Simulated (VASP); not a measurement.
# CoO (R-3m) in VASP: single point with r2SCAN+U

Aim: the single point of CoO with r2SCAN+U.

Everything below comes from runs of VASP 6.6.1. Logs are shortened: lines on timing, memory, paths and dates and some standing lists are left out, and cuts for length are marked.

## 1. The cell of the first run

It takes space group R-3m (No. 166, trigonal). Conventional cell: a = 2.970 Å, b = 2.970 Å, c = 7.221 Å, α = 90.00°, β = 90.00°, γ = 120.00°. Within 2.8 Å of Co (site symmetry -3m) lie 6 O at 2.10 Å. O (site symmetry -3m) has 6 Co at 2.10 Å within 2.8 Å.

## 2. Single point, r2SCAN+U

POSCAR reads:

```
CoO
1.0
    1.4851228673      0.8574360872      2.4069508786
   -1.4851228673      0.8574360872      2.4069508786
    0.0000000000     -1.7148721744      2.4069508786
Co O
1 1
Direct
    0.0000000000      0.0000000000      0.0000000000
    0.5000000000      0.5000000000      0.5000000000
```

INCAR.step1 reads:

```
SYSTEM = CoO
PREC     = Accurate       ! precision mode
ENCUT    = 520            ! plane-wave cutoff, eV
ISMEAR   = 0              ! smearing method
SIGMA    = 0.02           ! smearing width, eV
LREAL    = .False.        ! projectors in reciprocal space
LASPH    = .True.         ! aspherical terms in the spheres
NELM     = 150            ! most SCF steps
LMAXMIX  = 4              ! l up to which the mixer works
LDAU     = .True.         ! DFT+U
LDAUTYPE = 2            
LDAUL    = 2 -1           ! shell
LDAUU    = 3.32 0         ! U, eV
LDAUJ    = 0 0          
NBANDS   = 14             ! bands
GGA      = PE             ! functional
ALGO     = Normal         ! electronic algorithm
EDIFF    = 1E-4           ! SCF threshold, eV
LWAVE    = .True.         ! write WAVECAR
LCHARG   = .False.        ! write CHGCAR
```

INCAR.step2 reads:

```
SYSTEM = CoO
PREC     = Accurate       ! precision mode
ENCUT    = 520            ! plane-wave cutoff, eV
EDIFF    = 1E-6           ! SCF threshold, eV
ISMEAR   = 0              ! smearing method
SIGMA    = 0.02           ! smearing width, eV
LREAL    = .False.        ! projectors in reciprocal space
LASPH    = .True.         ! aspherical terms in the spheres
NELM     = 150            ! most SCF steps
ALGO     = Normal         ! electronic algorithm
ISIF     = 2              ! what is computed and relaxed
LWAVE    = .False.        ! write WAVECAR
LCHARG   = .False.        ! write CHGCAR
LMAXMIX  = 4              ! l up to which the mixer works
LDAU     = .True.         ! DFT+U
LDAUTYPE = 2            
LDAUL    = 2 -1           ! shell
LDAUU    = 3.32 0         ! U, eV
LDAUJ    = 0 0          
LDAUPRINT= 1            
METAGGA  = R2SCAN         ! meta-GGA
LMIXTAU  = .True.       
NBANDS   = 14             ! bands
ISTART   = 1
```

KPOINTS reads:

```
regular mesh
0
Gamma
  12 12 12
  0 0 0
```

Potentials or basis: VASP PAW PBE potentials, release 64 (Co, O).

Launch:

```console
> cat potpaw_PBE.64/Co/POTCAR potpaw_PBE.64/O/POTCAR > POTCAR
> cp INCAR.step1 INCAR
> mpirun -np 1 vasp_std > vasp.out
> cp INCAR.step2 INCAR
> mpirun -np 1 vasp_std > vasp.out
```

OUTCAR:

```text
SYSTEM = CoO
   PREC = Accurate
   ENCUT = 520
   EDIFF = 1E-6
   ISMEAR = 0
   LREAL = .False.
   LASPH = .True.
   NELM = 150
   ISIF = 2
   METAGGA = R2SCAN
   ISTART = 1

 ion  position               nearest neighbor table
   1  0.000  0.000  0.000-   2 2.10   2 2.10   2 2.10   2 2.10   2 2.10   2 2.10
   2  0.500  0.500  0.500-   1 2.10   1 2.10   1 2.10   1 2.10   1 2.10   1 2.10

  LATTYP: Found a trigonal (rhomboedric) cell.
 ALAT       =     2.9553678462
 COS(alpha) =     0.4949531367

  Lattice vectors:

 A1 = (   1.4851228673,   0.8574360872,   2.4069508786)
 A2 = (  -1.4851228673,   0.8574360872,   2.4069508786)
 A3 = (   0.0000000000,  -1.7148721744,   2.4069508786)

Analysis of symmetry for initial positions (statically):
=====================================================================
 Subroutine PRICEL returns:
 Original cell was already a primitive cell.

 Routine SETGRP: Setting up the symmetry group for a
 trigonal (rhombohedral) supercell.

 Subroutine GETGRP returns: Found 12 space group operations
 (whereof 12 operations were pure point group operations)
 out of a pool of 12 trial point group operations.

The static configuration has the point symmetry D_3d.

Analysis of symmetry for dynamics (positions and initial velocities):
=====================================================================
 Subroutine PRICEL returns:
 Original cell was already a primitive cell.

 Routine SETGRP: Setting up the symmetry group for a
 trigonal (rhombohedral) supercell.

 Subroutine GETGRP returns: Found 12 space group operations
 (whereof 12 operations were pure point group operations)
 out of a pool of 12 trial point group operations.

The dynamic configuration has the point symmetry D_3d.

 Subroutine INISYM returns: Found 12 space group operations
 (whereof 12 operations are pure point group operations),
 and found     1 'primitive' translations

----------------------------------------------------------------------------------------

                                     Primitive cell

  volume of cell :      18.3900

  direct lattice vectors                    reciprocal lattice vectors
     1.485122867  0.857436087  2.406950879     0.336672481  0.194377947  0.138487801
    -1.485122867  0.857436087  2.406950879    -0.336672481  0.194377947  0.138487801
     0.000000000 -1.714872174  2.406950879     0.000000000 -0.388755895  0.138487801

  length of vectors
     2.955367846  2.955367846  2.955367846     0.412686342  0.412686342  0.412686342

  position of ions in fractional coordinates (direct lattice)
     0.000000000  0.000000000  0.000000000
     0.500000000  0.500000000  0.500000000

  ion indices of the primitive-cell ions
   primitive index   ion index
                 1           1
                 2           2

----------------------------------------------------------------------------------------

 KPOINTS: regular mesh

Automatic generation of k-mesh.
 Grid dimensions read from file:
 generate k-points for:   12   12   12

 Generating k-lattice:

  Cartesian coordinates                     Fractional coordinates (reciprocal lattice)
     0.028056040  0.016198162  0.011540650     0.083333333  0.000000000  0.000000000
    -0.028056040  0.016198162  0.011540650     0.000000000  0.083333333  0.000000000
     0.000000000 -0.032396325  0.011540650     0.000000000  0.000000000  0.083333333

  Length of vectors
     0.034390528  0.034390528  0.034390528

  Shift w.r.t. Gamma in fractional coordinates (k-lattice)
     0.000000000  0.000000000  0.000000000

 Subroutine IBZKPT returns following result:
[... 47 lines left out ...]
   ENCUT  =  520.0 eV  38.22 Ry    6.18 a.u.   5.50  5.50  5.50*2*pi/ulx,y,z
   NELM   =    150;   NELMIN=  2; NELMDL=  0     # of ELM steps
   EDIFF  = 0.1E-05   stopping-criterion for ELM
   LREAL  =      F    real-space projection
   EDIFFG = 0.1E-04   stopping-criterion for IOM
   NSW    =      0    number of steps for IOM
   IBRION =     -1    ionic relax: 0-MD 1-quasi-New 2-CG
   NFREE  =      0    steps in history (QN), initial steepest desc. (CG)
   ISIF   =      2    stress and relaxation
   ISYM   =      2    0-nonsym 1-usesym 2-fastsym
   POTIM  = 0.5000    time-step for ionic-motion
   TEBEG  =    0.0;   TEEND  =   0.0 temperature during run
   PSTRESS=    0.0 pullay stress
   NELECT =      15.0000    total number of electrons
   NUPDOWN=      -1.0000    fix difference up-down
   EMIN   =  10.00;   EMAX   =-10.00  energy-range for DOS
   EFERMI =   0.00;   METHOD = LEGACY
   ISMEAR =     0;   SIGMA  =   0.02  broadening in eV -4-tet -1-fermi 0-gaus
   EFERMI_NEDOS =   21; number of points for ismear=-14 and -15
   IALGO  =     38    algorithm
   IMIX   =      4    mixing-type and parameters
     AMIX     =   0.40;   BMIX     =  1.00
     AMIX_MAG =   1.60;   BMIX_MAG =  1.00
  volume/ion in A,a.u.               =       9.20        62.05
  Fermi-wavevector in a.u.,A,eV,Ry     =   1.529599  2.890524 31.833203  2.339674
  Thomas-Fermi vector in A             =   2.637198
   LORBIT       =      0    0 simple, 1 ext, 2 COOP (PROOUT), +10 PAW based schemes
 LDA+U is selected, type is set to LDAUTYPE =  2
   angular momentum for each species LDAUL =     2   -1
   U (eV)           for each species LDAUU =   3.3  0.0
   J (eV)           for each species LDAUJ =   0.0  0.0
   METAGGA = R2SCAN    functional components
   LHFCALC =     F    Hartree Fock is set to
   AEXX    =    0.0000 exact exchange contribution
   IVDW    =     0    specifies the selected vdW correction
   LEPSILON=     F    determine dielectric tensor
   LRPA    =     F    only Hartree local field effects (RPA)
 non-spin polarized calculation
 Gauss-broadening in eV      SIGMA  =   0.02
  energy-cutoff  :      520.00
  volume of cell :       18.39
 maximum number of plane-waves:       531
 NGX is ok and might be reduce to    24
   NGX = 11   NGY = 11   NGZ = 11

atom =   1  type =  1  l = 2

 onsite density matrix

spin component  1

  0.7740  0.0000  0.0000  0.2684  0.0000
  0.0000  0.5869 -0.0000  0.0000  0.2684
  0.0000 -0.0000  0.9645  0.0000 -0.0000
  0.2684  0.0000  0.0000  0.5869  0.0000
  0.0000  0.2684 -0.0000  0.0000  0.7740

spin component  2

  0.7740  0.0000  0.0000  0.2684  0.0000
  0.0000  0.5869 -0.0000  0.0000  0.2684
  0.0000 -0.0000  0.9645  0.0000 -0.0000
  0.2684  0.0000  0.0000  0.5869  0.0000
  0.0000  0.2684 -0.0000  0.0000  0.7740

 occupancies and eigenvectors

  o =  0.3962  v =  0.0000 -0.8153  0.0000  0.0000  0.5791  0.0000  0.0000  0.0000  0.0000  0.0000      0.0000  0.0000  0.0000  0.0000  0.0000  0.0000  0.0000  0.0000  0.0000  0.0000
  o =  0.3962  v =  0.0000  0.0000  0.0000  0.0000  0.0000  0.0000 -0.8153  0.0000  0.0000  0.5791      0.0000  0.0000  0.0000  0.0000  0.0000  0.0000  0.0000  0.0000  0.0000  0.0000
  o =  0.3962  v =  0.0000  0.0000  0.0000  0.0000  0.0000 -0.5791  0.0000  0.0000  0.8153  0.0000      0.0000  0.0000  0.0000  0.0000  0.0000  0.0000  0.0000  0.0000  0.0000  0.0000
  o =  0.3962  v = -0.5791  0.0000  0.0000  0.8153  0.0000  0.0000  0.0000  0.0000  0.0000  0.0000      0.0000  0.0000  0.0000  0.0000  0.0000  0.0000  0.0000  0.0000  0.0000  0.0000
  o =  0.9645  v =  0.0000 -0.0000 -1.0000  0.0000 -0.0000  0.0000  0.0000  0.0000  0.0000  0.0000      0.0000  0.0000  0.0000  0.0000  0.0000  0.0000  0.0000  0.0000  0.0000  0.0000
  o =  0.9645  v =  0.0000  0.0000  0.0000  0.0000  0.0000  0.0000 -0.0000 -1.0000  0.0000 -0.0000      0.0000  0.0000  0.0000  0.0000  0.0000  0.0000  0.0000  0.0000  0.0000  0.0000
  o =  0.9647  v =  0.0000  0.0000  0.0000  0.0000  0.0000  0.0000  0.5791 -0.0000  0.0000  0.8153      0.0000  0.0000  0.0000  0.0000  0.0000  0.0000  0.0000  0.0000  0.0000  0.0000
  o =  0.9647  v =  0.0000  0.5791 -0.0000  0.0000  0.8153  0.0000  0.0000  0.0000  0.0000  0.0000      0.0000  0.0000  0.0000  0.0000  0.0000  0.0000  0.0000  0.0000  0.0000  0.0000
  o =  0.9647  v = -0.8153  0.0000 -0.0000 -0.5791 -0.0000  0.0000  0.0000  0.0000  0.0000  0.0000      0.0000  0.0000  0.0000  0.0000  0.0000  0.0000  0.0000  0.0000  0.0000  0.0000
  o =  0.9647  v =  0.0000  0.0000  0.0000  0.0000  0.0000 -0.8153  0.0000 -0.0000 -0.5791 -0.0000      0.0000  0.0000  0.0000  0.0000  0.0000  0.0000  0.0000  0.0000  0.0000  0.0000

 number of electron      14.9999996 magnetization

 Free energy of the ion-electron system (eV)
  ---------------------------------------------------
  ext. energy  EPLUGINS =         0.00000000
  ---------------------------------------------------
  free energy    TOTEN  =       -18.27082037 eV

  energy without entropy =      -18.27024421  energy(sigma->0) =      -18.27053229

 E-fermi :   8.8938     XC(G=0): -13.4011

 val. band max:        8.8816824260   @ k =   0.4167   0.4167   0.1667
 cond. band min:       8.8961406590   @ k =  -0.2500   0.3333   0.0833
 fundamental gap:      0.0144582330
 Fermi energy:         8.8938346760

 k-point     1 :       0.0000    0.0000    0.0000
  band No.  band energies     occupation
      1     -13.4754      2.00000
      2       4.7145      2.00000
      3       4.7145      2.00000
      4       4.7656      2.00000
      5       4.9189      2.00000
      6       4.9189      2.00000
      7       4.9530      2.00000
      8       7.9011      2.00000
      9       7.9011      2.00000
     10      10.4199      0.00000
     11      26.3667      0.00000
     12      26.9449      0.00000
     13      26.9449      0.00000
     14      27.1571      0.00000
[... 377 lines left out ...]
      1     -12.1723      2.00000
      2       0.0274      2.00000
      3       2.2049      2.00000
      4       2.6787      2.00000
      5       5.8634      2.00000
      6       5.9080      2.00000
      7       6.3124      2.00000
      8       9.6935      0.00000
      9      10.4153      0.00000
     10      15.8853      0.00000
     11      18.8764      0.00000
     12      21.3381      0.00000
     13      24.1063      0.00000
     14      31.0388      0.00000

 [... further k-points ...]

------------------------ aborting loop because EDIFF is reached ----------------------------------------

  FORCE on cell =-STRESS in cart. coord.  units (eV):
  Direction    XX          YY          ZZ          XY          YZ          ZX
  --------------------------------------------------------------------------------------
  -------------------------------------------------------------------------------------
  Total       -2.1528459     -2.1528459     -1.9865917      0.0000000      0.0000000      0.0000000
  in kB     -187.5602980   -187.5602980   -173.0758908      0.0000000      0.0000000      0.0000000
  external PRESSURE =    -182.7321623 kB  Pullay stress =       0.0000000 kB

 VOLUME and BASIS-vectors are now :
 -----------------------------------------------------------------------------
  energy-cutoff  :      520.00
  volume of cell :       18.39
      direct lattice vectors                 reciprocal lattice vectors
     1.485122867  0.857436087  2.406950879     0.336672481  0.194377947  0.138487801
    -1.485122867  0.857436087  2.406950879    -0.336672481  0.194377947  0.138487801
     0.000000000 -1.714872174  2.406950879     0.000000000 -0.388755895  0.138487801

 POSITION                                       TOTAL-FORCE (eV/Angst)
 -----------------------------------------------------------------------------------
      0.00000      0.00000      0.00000         0.000000     -0.000000      0.000000
      0.00000      0.00000      3.61043        -0.000000      0.000000      0.000000
 -----------------------------------------------------------------------------------
    total drift:                               -0.000000      0.000000     -0.000000

  FREE ENERGIE OF THE ION-ELECTRON SYSTEM (eV)
  ---------------------------------------------------
  free  energy   TOTEN  =       -18.2708203726 eV

  energy  without entropy=      -18.2702442080  energy(sigma->0) =      -18.27053229
```

Run time: 2.6 min. Hardware: 1 thread of Intel Xeon 8259CL, shared host; peak memory 0.18 GiB.

What came out:

```yaml
Free_energy: -18.2708 eV
Pressure: -18.3 GPa
Band_gap_on_the_k_mesh: zero (an odd number of electrons rules out a gap without spin polarisation)
```

Stress tensor (GPa, compression positive):
```
-18.76   0.00   0.00
  0.00 -18.76   0.00
  0.00   0.00 -17.31
```

Levels at points of the mesh, in eV from the Fermi level:
```tsv
k point	band 4	band 5	band 6	band 7	band 8	band 9	band 10	band 11
(0.00, 0.00, 0.00)	-4.13	-3.97	-3.97	-3.94	-0.99	-0.99	1.53	17.47
(0.50, 0.00, 0.00)	-6.32	-2.95	-2.92	-2.51	1.69	1.70	5.51	10.25
(0.50, 0.50, 0.00)	-5.38	-4.91	-2.83	-2.83	-0.52	0.01	6.88	10.57
(0.50, 0.50, 0.50)	-6.39	-2.92	-2.92	-2.48	1.71	1.71	5.44	10.37
```

Eigenvalues of the final occupation matrices:
| site | spin | trace | eigenvalues |
| --- | --- | --- | --- |
| site 1 d | 1 | 3.69 | 0.40 0.40 0.96 0.96 0.96 |
| site 1 d | 2 | 3.69 | 0.40 0.40 0.96 0.96 0.96 |

Caveat: the cell stands under tension; the PAW data sets were made with another functional, which shifts forces and pressure a little; an odd number of electrons without spin polarisation forces a metal; a magnetic or distorted state may lie lower; the run has no spin polarisation; U without spin polarisation on a metal has little footing.
